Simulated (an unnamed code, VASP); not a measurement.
PbO2: VASP beside the unnamed code

The input INCAR:

```
SYSTEM = PbO2
ALGO = Normal
EDIFF = 1E-7
EDIFFG = -0.01
ENCUT = 600
GGA_COMPAT = .FALSE.
IBRION = 2
ISIF = 3
ISMEAR = 0
LASPH = .TRUE.
LCHARG = .FALSE.
LREAL = .FALSE.
LWAVE = .FALSE.
NELM = 120
NELMIN = 4
NSW = 80
PREC = Accurate
SIGMA = 0.01
```

KPOINTS

```
k-points
0
G
  8 8 10
  0 0 0
```

The input POSCAR:

```
PbO2
1.0
    4.9345698160      0.0000000000      0.0000000000
    0.0000000000      4.9366452727      0.0000000000
    0.0000000000      0.0000000000      3.3893869458
Pb O
2 4
Direct
    0.5000000000      0.5000000000      0.5000000000
    0.0000000000      0.0000000000      0.0000000000
    0.3069575354      0.3078986892      0.0000000000
    0.8069575354      0.1921013108      0.5000000000
    0.1930424646      0.8078986892      0.5000000000
    0.6930424646      0.6921013108      0.0000000000
```

Input for the unnamed code:

```yaml
crystal:
  lattice:
    - [4.934569816, 0.0, 0.0]
    - [0.0, 4.9366452727, 0.0]
    - [0.0, 0.0, 3.3893869458]
  atoms:
    - { symbol: Pb, position: [0.5, 0.5, 0.5] }
    - { symbol: Pb, position: [0.0, 0.0, 0.0] }
    - { symbol: O, position: [0.3069575354, 0.3078986892, 0.0] }
    - { symbol: O, position: [0.8069575354, 0.1921013108, 0.5] }
    - { symbol: O, position: [0.1930424646, 0.8078986892, 0.5] }
    - { symbol: O, position: [0.6930424646, 0.6921013108, 0.0] }
basis:
  ecutwfc: 420
kpoints:
  mp_grid: { grid: [8, 8, 10] }
hamiltonian:
  xc: lda
scf:
  occupations: { method: gaussian, width: 0.01 }
output:
  forces: true
  stress: true
  eigenvalues: true
  write_density: true
  write_potential: true
  elf: true
  volumetric_format: npy
relax:
  adjacent_minimum: "off"
  f_tol: 0.01
  max_steps: 60
  cell: { stress_tol: 0.1 }
```

Alike in both runs: task relaxation of cell and atoms; functional LDA; k mesh 8 × 8 × 10; occupations gaussian, width 0.01 eV; no spin polarisation.

|  | VASP | unnamed code |
| --- | --- | --- |
| version | VASP 6.6.1 | unnamed code |
| potentials or method | VASP PAW LDA potentials, release 64 (Pb_d, O) | scalar-relativistic, plane waves, PAW |
| plane-wave cutoff (eV) | 600 | 420 |
| valence electrons in the cell | 52 | 52 |

VASP gave:

```
gap on the k mesh at the Fermi level, each at its own relaxed structure (eV)  : 0.01
relaxed volume (Å³/atom)                                                      : 13.80
relaxed length of the cell vector where the two differ most in proportion (Å) : 3.393
```

Q: What did the unnamed code give for the same quantities?

A: gap on the k mesh at the Fermi level, each at its own relaxed structure (eV): 0.01; relaxed volume (Å³/atom): 13.76; relaxed length of the cell vector where the two differ most in proportion (Å): 3.389.

LDA's correlation is that of Perdew and Zunger in VASP and of Perdew and Wang (1992) in the unnamed code.

Neither program's run includes spin-orbit coupling.

Cost of the runs:

- unnamed code: 74 s of wall time on 2 threads of an AMD EPYC (Zen 3), started by `dft run input.yaml --threads 2 --pin off --max-ram 5120MiB --backend cpu --events-out ev --progress --plain --runs-dir out`.

Each time is that of a single run on a host shared with other jobs, which can slow it. The unnamed code's time covers its whole relaxation, of 2 steps. The unnamed code was a development build.
